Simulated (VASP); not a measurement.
# C (C2/m) in VASP: notebook, part 2 of 2

VASP 6.6.1.

## Step 3: Single point, PBE+D3(BJ) (atoms displaced along several vibrational modes)

The input, INCAR:

```
SYSTEM = C
PREC     = Accurate       ! precision mode
ENCUT    = 520            ! plane-wave cutoff, eV
EDIFF    = 1E-7           ! SCF threshold, eV
ISMEAR   = 0              ! smearing method
SIGMA    = 0.05           ! smearing width, eV
LREAL    = .FALSE.        ! projectors in reciprocal space
LASPH    = .TRUE.         ! aspherical terms in the spheres
NELM     = 80             ! most SCF steps
ALGO     = Normal         ! electronic algorithm
ISIF     = 2              ! what is computed and relaxed
LWAVE    = .FALSE.        ! write WAVECAR
LCHARG   = .FALSE.        ! write CHGCAR
GGA      = PE             ! functional
IVDW     = 12             ! dispersion correction
NBANDS   = 11             ! bands
```

The input, KPOINTS:

```
Automatic mesh
0
G
  15 15 15
  0 0 0
```

The input, POSCAR:

```
C
1.0
    1.2324809262      0.7115731945      3.3609366220
   -1.2324809262      0.7115731945      3.3609366220
    0.0000000000     -1.4231463891      3.3609366220
C
2
Direct
    0.1619642266      0.1619642266      0.2041243307
    0.8380357734      0.8380357734      0.7958756693
```

Potentials or basis: VASP PAW PBE potentials, release 64 (C).

On the command line:

```console
> cat potpaw_PBE.64/C/POTCAR > POTCAR
> mpirun -np 1 vasp_std > vasp.out
```

OUTCAR:

```text
SYSTEM = C
   PREC = Accurate
   ENCUT = 520
   EDIFF = 1E-7
   ISMEAR = 0
   LREAL = .FALSE.
   LASPH = .TRUE.
   NELM = 80
   ISIF = 2
   GGA = PE
   IVDW = 12
 IVDW          = 12

 ion  position               nearest neighbor table
   1  0.162  0.162  0.204-   2 1.32   2 1.50   2 1.50
   2  0.838  0.838  0.796-   1 1.32   1 1.50   1 1.50

  LATTYP: Found a trigonal (rhomboedric) cell.
 ALAT       =     3.6498274783
 COS(alpha) =     0.7719417768

  Lattice vectors:

 A1 = (   1.2324809262,   0.7115731945,   3.3609366220)
 A2 = (  -1.2324809262,   0.7115731945,   3.3609366220)
 A3 = (   0.0000000000,  -1.4231463891,   3.3609366220)

Analysis of symmetry for initial positions (statically):
=====================================================================
 Subroutine PRICEL returns:
 Original cell was already a primitive cell.

 Routine SETGRP: Setting up the symmetry group for a
 trigonal (rhombohedral) supercell.

 Subroutine GETGRP returns: Found  4 space group operations
 (whereof  4 operations were pure point group operations)
 out of a pool of 12 trial point group operations.

[... 173 lines left out ...]
      3       0.3362      2.00000
      4       3.7538      2.00000
      5       8.1720      0.00000
      6      10.7862      0.00000
      7      14.8829      0.00000
      8      16.7226      0.00000
      9      17.6274      0.00000
     10      27.3745      0.00000
     11      29.4917      0.00000
[... 309 lines left out ...]
 k-point    24 :       0.2667    0.0667   -0.0000
  band No.  band energies     occupation
      1     -13.5405      2.00000
      2      -2.4887      2.00000
      3      -0.5975      2.00000
      4       0.1463      2.00000
      5       9.7962      0.00000
      6      12.4585      0.00000
      7      13.3915      0.00000
      8      17.7088      0.00000
      9      20.3134      0.00000
     10      23.3124      0.00000
     11      27.0955      0.00000

 [... further k-points ...]

------------------------ aborting loop because EDIFF is reached ----------------------------------------

 Edisp (eV)   -0.31286

 E8    (eV) :    -0.0887

  FORCE on cell =-STRESS in cart. coord.  units (eV):
  Direction    XX          YY          ZZ          XY          YZ          ZX
  --------------------------------------------------------------------------------------
  -------------------------------------------------------------------------------------
  Total      -0.26015     2.56845    -0.53167     0.00000     1.30978     0.00000
  in kB     -23.56793   232.68599   -48.16622     0.00000   118.65802     0.00000
  external pressure =       53.65 kB  Pullay stress =        0.00 kB

 VOLUME and BASIS-vectors are now :
 -----------------------------------------------------------------------------
  energy-cutoff  :      520.00
  volume of cell :       17.69
      direct lattice vectors                 reciprocal lattice vectors
     1.232480926  0.711573195  3.360936622     0.405685791  0.234222801  0.099178702
    -1.232480926  0.711573195  3.360936622    -0.405685791  0.234222801  0.099178702
     0.000000000 -1.423146389  3.360936622     0.000000000 -0.468445602  0.099178702

 POSITION                                       TOTAL-FORCE (eV/Angst)
 -----------------------------------------------------------------------------------
      0.00000     -0.06000      1.77475         0.000000      6.895185     -2.849330
      0.00000      0.06000      8.30806         0.000000     -6.895185      2.849330
 -----------------------------------------------------------------------------------
    total drift:                               -0.000000     -0.000000      0.000000

  FREE ENERGIE OF THE ION-ELECTRON SYSTEM (eV)
  ---------------------------------------------------
  free  energy   TOTEN  =       -18.0421858754 eV

  energy  without entropy=      -18.0421159492  energy(sigma->0) =      -18.04215091
```

OSZICAR:

```text
N       E                     dE             d eps       ncg     rms          rms(c)
DAV:   1     0.634172410309E+01    0.63417E+01   -0.45636E+03 20489   0.664E+02
DAV:   2    -0.183423372493E+02   -0.24684E+02   -0.23470E+02 25892   0.131E+02
DAV:   3    -0.189400170600E+02   -0.59768E+00   -0.59614E+00 24850   0.170E+01
DAV:   4    -0.189422798509E+02   -0.22628E-02   -0.22627E-02 22952   0.129E+00
DAV:   5    -0.189422890288E+02   -0.91779E-05   -0.91778E-05 24987   0.755E-02    0.640E+00
DAV:   6    -0.180125495944E+02    0.92974E+00   -0.83123E-01 22928   0.542E+00    0.368E+00
DAV:   7    -0.177264157463E+02    0.28613E+00   -0.90195E-01 23445   0.566E+00    0.106E+00
DAV:   8    -0.177294784892E+02   -0.30627E-02   -0.20769E-02 22231   0.989E-01    0.106E-01
DAV:   9    -0.177292630473E+02    0.21544E-03   -0.83628E-04 24035   0.197E-01    0.478E-02
DAV:  10    -0.177293212961E+02   -0.58249E-04   -0.92441E-05 22551   0.709E-02    0.142E-02
DAV:  11    -0.177293279548E+02   -0.66587E-05   -0.78633E-06 23828   0.212E-02    0.484E-03
DAV:  12    -0.177293283683E+02   -0.41357E-06   -0.14375E-06 22574   0.860E-03    0.181E-03
DAV:  13    -0.177293283656E+02    0.27591E-08   -0.50683E-08 22748   0.164E-03
   1 F= -.18042186E+02 E0= -.18042151E+02  d E =-.699262E-04
```

stdout:

```text
POSCAR found type information on POSCAR C
 POSCAR found :  1 types and       2 ions
 scaLAPACK will be used
 LDA part: xc-table for (Slater+PW92), standard interpolation
 POSCAR, INCAR and KPOINTS ok, starting setup
 FFT: planning ... GRIDC
 FFT: planning ... GRID_SOFT
 FFT: planning ... GRID
 WAVECAR not read
 entering main loop
```

It took 1.8 min on 1 thread of Intel Xeon 6975P-C (Granite Rapids), shared host; peak memory 0.27 GiB.

Results:

```yaml
Free_energy: -18.0422 eV
Pressure: 5.4 GPa
Largest_force: 7.461 eV/Å
Dispersion_energy_per_atom: -0.156 eV
```

Forces on the atoms (eV/Å):
```
C    0.000  6.895 -2.849
C    0.000 -6.895  2.849
```

Caveat: the cell differs from its parent crystal (atoms displaced along several vibrational modes); the stress differs along the axes, from -5 to 23 GPa; forces of over 1 eV/Å act on the atoms, so gaps and moduli don't describe the material at rest.

## Step 4: Single point, PBE+D3(BJ) (atoms displaced along several vibrational modes)

The input, INCAR:

```
SYSTEM = C
PREC = Accurate ; ENCUT = 520
EDIFF = 1E-6 ; ISMEAR = 0
SIGMA = 0.05 ; LREAL = .False.
LASPH = .True. ; NELM = 100
ALGO = Normal ; ISIF = 2
LWAVE = .False. ; LCHARG = .False.
GGA = PE ; IVDW = 12
NBANDS = 11
```

The input, KPOINTS:

```
Automatic mesh
0
Gamma
  15 15 15
  0 0 0
```

The input, POSCAR:

```
C
1.0
    1.2324809262      0.7115731945      3.3609366220
   -1.2324809262      0.7115731945      3.3609366220
    0.0000000000     -1.4231463891      3.3609366220
C
2
Direct
    0.1900709627      0.1900709627      0.1479108585
    0.8099290373      0.8099290373      0.8520891415
```

On the command line:

```console
> cat potpaw_PBE.64/C/POTCAR > POTCAR
> mpirun -np 1 vasp_std > vasp.out
```

Wall time 97 s (1 thread of Intel Xeon 6975P-C (Granite Rapids), shared host); peak memory 0.27 GiB.

The run converged. Its results:

```
Free energy                : -18.1124 eV
Pressure                   : 3.7 GPa
Largest force              : 5.883 eV/Å
Dispersion energy per atom : -0.157 eV
```

Forces on the atoms (eV/Å):
```
C    0.000 -5.115 -2.907
C    0.000  5.115  2.907
```

Stress tensor (GPa, compression positive):
```
17.21  0.00  0.00
 0.00 -1.21 -8.83
 0.00 -8.83 -4.90
```

Caveat: the cell differs from its parent crystal (atoms displaced along several vibrational modes); the stress differs along the axes, from -5 to 17 GPa; forces of over 1 eV/Å act on the atoms, so gaps and moduli don't describe the material at rest.

## Step 5: Single point, PBE+D3(BJ) (atoms displaced along several vibrational modes)

The input, INCAR:

```
SYSTEM = C
PREC     = Accurate       ! precision mode
ENCUT    = 520            ! plane-wave cutoff, eV
EDIFF    = 1E-6           ! SCF threshold, eV
ISMEAR   = 0              ! smearing method
SIGMA    = 0.05           ! smearing width, eV
LREAL    = .False.        ! projectors in reciprocal space
LASPH    = .True.         ! aspherical terms in the spheres
NELM     = 80             ! most SCF steps
ALGO     = Normal         ! electronic algorithm
ISIF     = 2              ! what is computed and relaxed
LWAVE    = .False.        ! write WAVECAR
LCHARG   = .False.        ! write CHGCAR
GGA      = PE             ! functional
IVDW     = 12             ! dispersion correction
NBANDS   = 11             ! bands
```

KPOINTS is that of step 4.

The input, POSCAR:

```
C
1.0
    1.2324809262      0.7115731945      3.3609366220
   -1.2324809262      0.7115731945      3.3609366220
    0.0000000000     -1.4231463891      3.3609366220
C
2
Direct
    0.1700642025      0.1700642025      0.1384441243
    0.8299357975      0.8299357975      0.8615558757
```

Potentials or basis: VASP PAW PBE potentials, release 64 (C).

On the command line:

```console
> cat potpaw_PBE.64/C/POTCAR > POTCAR
> mpirun -np 1 vasp_std > vasp.out
```

OUTCAR:

```text
SYSTEM = C
   PREC = Accurate
   ENCUT = 520
   EDIFF = 1E-6
   ISMEAR = 0
   LREAL = .False.
   LASPH = .True.
   NELM = 80
   ISIF = 2
   GGA = PE
   IVDW = 12
 IVDW          = 12

 ion  position               nearest neighbor table
   1  0.170  0.170  0.138-   2 1.39   2 1.39   2 1.52
   2  0.830  0.830  0.862-   1 1.39   1 1.39   1 1.52

  LATTYP: Found a trigonal (rhomboedric) cell.
 ALAT       =     3.6498274783
 COS(alpha) =     0.7719417768

  Lattice vectors:

[... 520 lines left out ...]

 [... further k-points ...]

------------------------ aborting loop because EDIFF is reached ----------------------------------------

 Edisp (eV)   -0.31248

 E8    (eV) :    -0.0885

  FORCE on cell =-STRESS in cart. coord.  units (eV):
  Direction    XX          YY          ZZ          XY          YZ          ZX
  --------------------------------------------------------------------------------------
  -------------------------------------------------------------------------------------
  Total       1.42938    -0.27018    -0.37524     0.00000     0.59118     0.00000
  in kB     129.49336   -24.47702   -33.99461     0.00000    53.55706     0.00000
  external pressure =       23.67 kB  Pullay stress =        0.00 kB

 VOLUME and BASIS-vectors are now :
 -----------------------------------------------------------------------------
  energy-cutoff  :      520.00
  volume of cell :       17.69
      direct lattice vectors                 reciprocal lattice vectors
     1.232480926  0.711573195  3.360936622     0.405685791  0.234222801  0.099178702
    -1.232480926  0.711573195  3.360936622    -0.405685791  0.234222801  0.099178702
     0.000000000 -1.423146389  3.360936622     0.000000000 -0.468445602  0.099178702

 POSITION                                       TOTAL-FORCE (eV/Angst)
 -----------------------------------------------------------------------------------
      0.00000      0.04500      1.60845         0.000000     -4.132907      2.247387
      0.00000     -0.04500      8.47436         0.000000      4.132907     -2.247387
 -----------------------------------------------------------------------------------
    total drift:                                0.000000     -0.000000      0.000000

  FREE ENERGIE OF THE ION-ELECTRON SYSTEM (eV)
  ---------------------------------------------------
  free  energy   TOTEN  =       -18.3725435501 eV

  energy  without entropy=      -18.3725418205  energy(sigma->0) =      -18.37254269
```

stdout:

```text
POSCAR found type information on POSCAR C
 POSCAR found :  1 types and       2 ions
 scaLAPACK will be used
 LDA part: xc-table for (Slater+PW92), standard interpolation
 POSCAR, INCAR and KPOINTS ok, starting setup
 FFT: planning ... GRIDC
 FFT: planning ... GRID_SOFT
 FFT: planning ... GRID
 WAVECAR not read
 entering main loop
```

It took 2.9 min on 1 thread of Intel Xeon Platinum 8488C (Sapphire Rapids), shared host; peak memory 0.27 GiB.

What came out:

* Free energy: -18.3725 eV
* Pressure: 2.4 GPa
* Largest force: 4.704 eV/Å
* Dispersion energy per atom: -0.156 eV

Forces on the atoms (eV/Å):
```
C    0.000 -4.133  2.247
C    0.000  4.133 -2.247
```

Caveat: the cell differs from its parent crystal (atoms displaced along several vibrational modes); the stress differs along the axes, from -3 to 13 GPa; forces of over 1 eV/Å act on the atoms, so gaps and moduli don't describe the material at rest.

## Step 6: Overview

| cell | pressure (GPa) | largest force (eV/Å) |
| --- | --- | --- |
| as given, atomic positions A | -0.1 | 4.45 |
| as given, atomic positions B | 5.4 | 7.46 |
| as given, atomic positions C | 3.7 | 5.88 |
| as given, atomic positions D | 2.4 | 4.70 |

Alike in all rows: task single point; level PBE+D3(BJ); potentials or basis VASP PAW PBE potentials, release 64 (C); no spin polarisation; k mesh 15 × 15 × 15; cutoff (eV) 520; smearing gaussian 0.05 eV.

Caveats: forces of over 1 eV/Å act on the atoms, so gaps and moduli don't describe the material at rest; the stress differs along the axes, from -6 to 9 GPa (at least some runs); the stress differs along the axes, from -5 to 23 GPa (at least some runs); the stress differs along the axes, from -5 to 17 GPa (at least some runs); the stress differs along the axes, from -3 to 13 GPa (at least some runs).

Total energies depend on the potentials used, so only differences within one code and one set of settings carry meaning.
